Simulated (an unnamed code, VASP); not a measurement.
One calculation of Pd, two programs

File INCAR:

```
SYSTEM = Pd
ALGO = Normal
EDIFF = 1E-6
ENCUT = 520
ISIF = 2
ISMEAR = -1
ISPIN = 2
LASPH = .TRUE.
LCHARG = .TRUE.
LELF = .TRUE.
LMAXMIX = 4
LORBIT = 11
LREAL = .FALSE.
LVHAR = .TRUE.
LWAVE = .FALSE.
MAGMOM = 0.5 0.5 0.5
NBANDS = 26
NELM = 150
PREC = Accurate
SIGMA = 0.05
```

KPOINTS

```
k-points
0
G
  11 11 16
  0 0 0
```

POSCAR

```
Pd
1.0
    4.3857618788      0.0000000000      0.0000000000
   -2.1928809394      3.7981812020      0.0000000000
    0.0000000000      0.0000000000      2.6023295583
Pd
3
Direct
    0.0000000000      1.0000000000      0.0000000000
    0.3333333333      0.6666666667      0.5000000000
    0.6666666667      0.3333333333      0.5000000000
```

Input for the unnamed code:

```yaml
crystal:
  lattice:
    - [4.3857618788, 0.0, 0.0]
    - [-2.1928809394, 3.798181202, 0.0]
    - [0.0, 0.0, 2.6023295583]
  atoms:
    - { symbol: Pd, position: [0.0, 1.0, 0.0], spin: 0.5 }
    - { symbol: Pd, position: [0.3333333333, 0.6666666667, 0.5], spin: 0.5 }
    - { symbol: Pd, position: [0.6666666667, 0.3333333333, 0.5], spin: 0.5 }
hamiltonian:
  xc: lda
  pseudopotentials:
    kind: paw
    paw:
      Pd: "pseudopotentials/Pd.paw"
basis:
  ecutwfc: 420
  fft_grid_basis: typed
kpoints:
  mp_grid: { grid: [11, 11, 16], shift: [0, 0, 0] }
magnetization:
  spin_polarized: true
scf:
  occupations: { method: fermi_dirac, width: 0.05 }
```

Alike in both runs: task single point; functional LDA; k mesh 11 × 11 × 16; occupations fermi-dirac, width 0.05 eV; collinear spin.

|  | VASP | unnamed code |
| --- | --- | --- |
| version | VASP 6.6.1 | unnamed code |
| potentials or method | VASP PAW LDA potentials, release 64 (Pd), cutoff 520 eV | plane waves (420 eV) with PAW, scalar-relativistic |
| valence electrons in the cell | 30 | 54 |

|  | VASP | unnamed code | unnamed code less VASP |
| --- | --- | --- | --- |
| net moment per atom (μB) | 0.00 | 0.00 | -0.002 |

LDA's correlation is that of Perdew and Zunger in VASP and of Perdew and Wang (1992) in the unnamed code. VASP's potentials hold 30 valence electrons a cell and the unnamed code's 54, so a difference there can come from the potentials and not from the codes. The unnamed code's warnings: seeded moment not kept.

Cost of the runs:

|  | unnamed code | VASP |
| --- | --- | --- |
| wall time | 20 s | not given |
| run on | 2 threads | 1 core |
| processor | Arm Neoverse V1 | Intel Xeon Platinum 8375C (Ice Lake) |
| launch command | not recorded | `mpirun -np 1 vasp_std > vasp.out` |

Each time is that of a single run on a shared host, so it is rough. A run may also have computed things that aren't shown. The unnamed code was a development build. These times show the scale of the cost.
